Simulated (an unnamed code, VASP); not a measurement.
## Two plane-wave programs on CuW3

Contents of INCAR:

```
SYSTEM = CuW3
  PREC = Accurate
  ENCUT = 600
  EDIFF = 1E-7
  ISMEAR = 0
  SIGMA = 0.1
  LREAL = .False.
  LASPH = .True.
  NELM = 120
  ALGO = Normal
  ISIF = 3
  LWAVE = .False.
  LCHARG = .False.
  GGA = PE
  IBRION = 2
  NSW = 100
  EDIFFG = -0.01
  GGA_COMPAT = .False.
  NELMIN = 4
```

Contents of KPOINTS:

```
regular mesh
0
Gamma
  12 12 12
  0 0 0
```

The input POSCAR:

```
CuW3
1.0
    0.0000000000      3.1274458671      3.1274458671
    3.1274458671      0.0000000000      3.1274458671
    3.1274458671      3.1274458671      0.0000000000
Cu W
1 3
Direct
    0.0000000000      0.0000000000      0.0000000000
    0.5000000000      0.5000000000      0.5000000000
    0.2500000000      0.2500000000      0.2500000000
    0.7500000000      0.7500000000      0.7500000000
```

Input for the unnamed code:

```yaml
crystal:
  lattice:
    - [0.0, 3.1274458671, 3.1274458671]
    - [3.1274458671, 0.0, 3.1274458671]
    - [3.1274458671, 3.1274458671, 0.0]
  atoms:
    - { symbol: Cu, position: [0.0, 0.0, 0.0] }
    - { symbol: W, position: [0.5, 0.5, 0.5] }
    - { symbol: W, position: [0.25, 0.25, 0.25] }
    - { symbol: W, position: [0.75, 0.75, 0.75] }
basis:
  ecutwfc: 420
kpoints:
  mp_grid: { grid: [12, 12, 12] }
hamiltonian:
  xc: pbe
scf:
  occupations: { method: gaussian, width: 0.1 }
output:
  forces: true
  stress: true
  eigenvalues: true
relax:
  adjacent_minimum: "off"
  f_tol: 0.01
  max_steps: 80
  cell: { stress_tol: 0.05 }
```

Alike in both runs: task relaxation of cell and atoms; functional PBE; k mesh 12 × 12 × 12; occupations gaussian, width 0.1 eV; no spin polarisation.

```csv
,VASP,unnamed code
version,VASP 6.6.1,unnamed code
potentials or method,"VASP PAW PBE potentials, release 64 (Cu, W_sv), cutoff 600 eV","scalar-relativistic, plane waves, PAW"
valence electrons in the cell,53,61
```

```csv
,VASP,unnamed code,unnamed code less VASP
"gap on the k mesh at the Fermi level, each at its own relaxed structure (eV)",none,none,-
relaxed volume (Å³/atom),15.34,15.30,-0.036
relaxed length of the cell vector where the two differ most (Å),4.427,4.423,-0.0035
```

A gap of «none» marks a metal or a gap that the smearing closes. VASP's potentials hold 53 valence electrons a cell and the unnamed code's 61, so a difference there can come from the potentials and not from the codes.

Neither program's run includes spin-orbit coupling.

Time and hardware:

|  | unnamed code | VASP |
| --- | --- | --- |
| wall time | 75 s | not given |
| run on | 1 thread | 1 core |
| processor | not recorded | virtual AMD Turin |
| launch command | `dft run input.yaml --threads 1 --pin off --max-ram 2560MiB --backend cpu --events-out ev --progress --plain --runs-dir out` | `mpirun -np 1 vasp_std > vasp.out` |

Each run was timed once on a shared host, so it is rough. The unnamed code's time covers its whole relaxation, of 4 steps. The unnamed code was a development build.
